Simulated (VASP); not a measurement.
Write the native input for VASP 6.6.1 that does the following.

| Property | Result |
| --- | --- |
| Task | single point |
| Functional | r2SCAN |
| Potentials or basis | VASP PAW PBE potentials, release 64 (Ga_d, N) |
| Cutoff | 520 eV |
| k mesh | 8 × 8 × 3 |
| Occupations | gaussian, width 0.05 eV |
| Spin | no spin polarisation |
| Dipole correction | no |
| Further INCAR settings | ALGO = Normal; EDIFF = 1e-06; NBANDS = 46 |

The system is GaN.

```xyz
8
Lattice="-2.2489 -2.2489 0.0000 2.2489 -2.2489 0.0000 0.0000 0.0000 9.7457" Properties=species:S:1:pos:R:3 pbc="T T T"
Ga    0.0000   -2.2489    1.6867
Ga    0.0000    0.0000    3.9356
Ga    0.0000   -2.2489    6.1846
Ga    0.0000    0.0000    8.4335
N    -1.1245   -1.1245    2.8112
N     1.1245   -1.1245    5.0601
N    -1.1245   -1.1245    7.3090
N     1.1245   -1.1245    0.5622
```

These files were run (other wordings do the same):

POSCAR

```
GaN
1.0
   -2.2489367689     -2.2489367689      0.0000000000
    2.2489367689     -2.2489367689      0.0000000000
    0.0000000000      0.0000000000      9.7457470756
Ga N
4 4
Direct
    0.5000000000      0.5000000000      0.1730706290
    0.0000000000      0.0000000000      0.4038314677
    0.5000000000      0.5000000000      0.6345923064
    0.0000000000      0.0000000000      0.8653531451
    0.5000000000      0.0000000000      0.2884510484
    0.0000000000      0.5000000000      0.5192118871
    0.5000000000      0.0000000000      0.7499727258
    0.0000000000      0.5000000000      0.0576902097
```

INCAR.step1

```
SYSTEM = GaN
PREC = Accurate
ENCUT = 520
ISMEAR = 0
SIGMA = 0.05
LREAL = .FALSE.
LASPH = .TRUE.
NELM = 80
NBANDS = 46
GGA = PE
ALGO = Normal
EDIFF = 1E-4
LWAVE = .TRUE.
LCHARG = .FALSE.
```

INCAR.step2

```
SYSTEM = GaN
PREC = Accurate
ENCUT = 520
EDIFF = 1E-6
ISMEAR = 0
SIGMA = 0.05
LREAL = .FALSE.
LASPH = .TRUE.
NELM = 80
ALGO = Normal
ISIF = 2
LWAVE = .FALSE.
LCHARG = .FALSE.
METAGGA = R2SCAN
LMIXTAU = .TRUE.
NBANDS = 46
ISTART = 1
```

KPOINTS

```
Automatic mesh
0
G
  8 8 3
  0 0 0
```

Potentials or basis: VASP PAW PBE potentials, release 64 (Ga_d, N).

Launch:

```bash
$ cat potpaw_PBE.64/Ga_d/POTCAR potpaw_PBE.64/N/POTCAR > POTCAR
$ cp INCAR.step1 INCAR
$ mpirun -np 1 vasp_std > vasp.out
$ cp INCAR.step2 INCAR
$ mpirun -np 1 vasp_std > vasp.out
```

Results of the run:

```yaml
Pressure: -5.5 GPa
Largest_force: 4.406 eV/Å
Band_gap_on_the_k_mesh: zero (band 36 reaches 5.97 eV, above the bottom of band 37 at 5.71 eV)
```

Caveat: the PAW data sets were made with another functional, which shifts forces and pressure a little.

Run time: 7.2 min on 1 thread of AMD EPYC 9R45 96-Core Processor (Zen 5), with other jobs on the host, peak memory 0.29 GiB.
